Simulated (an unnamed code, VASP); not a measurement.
**Two plane-wave programs on BaTiO3**

```
Ba Ti O
1.0
     3.96987    0.00000    0.00000
     0.00000    3.96987    0.00000
     0.00000    0.00000    4.04927
Ba Ti O
1 1 3
Cartesian
  1.9849 1.9849 2.0246
  0.0000 0.0000 0.0000
  1.9849 0.0000 0.0000
  0.0000 1.9849 0.0000
  0.0000 0.0000 2.0246
```

Change from the starting cell: strain along c alone, the other axes held, atoms relaxed: +2.0 %.

Alike in both runs: task single point; functional PBEsol; k mesh 8 × 8 × 8; occupations gaussian, width 0.02 eV; no spin polarisation.

```csv
,VASP,unnamed code
version,VASP 6.6.1,unnamed code
potentials or method,"VASP PAW PBE potentials, release 64 (Ba_sv, Ti_sv, O)","scalar-relativistic, plane waves, PAW"
plane-wave cutoff (eV),520,420
valence electrons in the cell,40,40
```

The unnamed code gave:

```
gap on the k mesh at the Fermi level (eV)                     : 1.73
least direct gap on the mesh (eV)                             : 1.86
pressure (GPa)                                                : -3.3
traceless stress, the component that is largest in VASP (GPa) : -2.44
```

Problem. Estimate VASP's values.

Solution. gap on the k mesh at the Fermi level (eV): 1.67; least direct gap on the mesh (eV): 1.83; pressure (GPa): -1.4; traceless stress, the component that is largest in VASP (GPa): -2.52.

VASP's potentials were made for PBE, not for PBEsol. The functional is the same, so the differences come from potentials, cutoffs and numerics.

Spin-orbit coupling is off throughout.

Cost of the runs:

- unnamed code: 11 s of wall time on 1 thread of an Intel Xeon Platinum 8488C (Sapphire Rapids), started by `dft run input.yaml --threads 1 --pin off --max-ram 2560MiB --backend cpu --events-out ev --progress --plain --runs-dir out`.

Each run was timed once on a shared host, so it is rough. A run may also have computed things that aren't shown. The unnamed code was a development build. These times show the scale of the cost.
